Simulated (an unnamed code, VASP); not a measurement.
# Two plane-wave programs on Pd

The input INCAR:

```
PREC = Accurate ; ENCUT = 540
EDIFF = 1E-7 ; ISMEAR = -1
SIGMA = 0.05 ; LREAL = False
LASPH = True ; NELM = 120
ALGO = Normal ; ISIF = 3
LWAVE = False ; LCHARG = False
GGA = PS ; IBRION = 2
NSW = 60 ; EDIFFG = -0.005
GGA_COMPAT = False ; NELMIN = 4
```

File KPOINTS:

```
regular mesh
0
Gamma
  12 12 12
```

Contents of POSCAR:

```
Pd
1.0
    0.0000000000      2.6321573378      2.6321573378
    2.6321573378      0.0000000000      2.6321573378
    2.6321573378      2.6321573378      0.0000000000
Pd
2
Direct
   -0.1250000000     -0.1250000000     -0.1250000000
    0.1250000000      0.1250000000      0.1250000000
```

Input for the unnamed code:

```yaml
crystal:
  lattice:
    - [0.0, 2.6321573378, 2.6321573378]
    - [2.6321573378, 0.0, 2.6321573378]
    - [2.6321573378, 2.6321573378, 0.0]
  atoms:
    - { symbol: Pd, position: [-0.125, -0.125, -0.125] }
    - { symbol: Pd, position: [0.125, 0.125, 0.125] }
kpoints:
  mp_grid: { grid: [12, 12, 12] }
scf:
  occupations: { method: fermi_dirac, width: 0.05 }
hamiltonian:
  xc: pbesol
  pseudopotentials: { kind: paw }
output:
  forces: true
  stress: true
  write_density: true
  write_potential: true
  elf: true
  volumetric_format: npy
relax:
  f_tol: 0.005
  max_steps: 40
  cell: {}
```

Alike in both runs: task relaxation of cell and atoms; functional PBEsol; k mesh 12 × 12 × 12; occupations fermi-dirac, width 0.05 eV; no spin polarisation.

```csv
,VASP,unnamed code
version,VASP 6.6.1,unnamed code
potentials or method,"VASP PAW PBE potentials, release 64 (Pd_sv_GW)","PAW with the unnamed code's default frozen-core files, scalar-relativistic"
plane-wave cutoff (eV),540,420
valence electrons in the cell,36,36
```

The unnamed code gave:

- relaxed volume (Å³/atom): 22.97
- relaxed cell length with the largest relative difference (Å): 4.020

Which values does VASP return?

Relaxed volume (Å³/atom): 22.44; relaxed cell length with the largest relative difference (Å): 3.989.

VASP's potentials were made for PBE, not for PBEsol.

Noted on VASP's run: the volume moved by over 15 %.

Cost of the runs:

- unnamed code: 31 s of wall time on 1 thread of an Arm Neoverse V1, started by `dft run input.yaml --threads 1 --pin off --max-ram 2048MiB --backend cpu --events-out ev --progress --plain --runs-dir out`.

Each run was timed once on a shared host, so it is rough. The unnamed code's time covers its whole relaxation, of 9 steps. The unnamed code was a development build. These times show the scale of the cost.
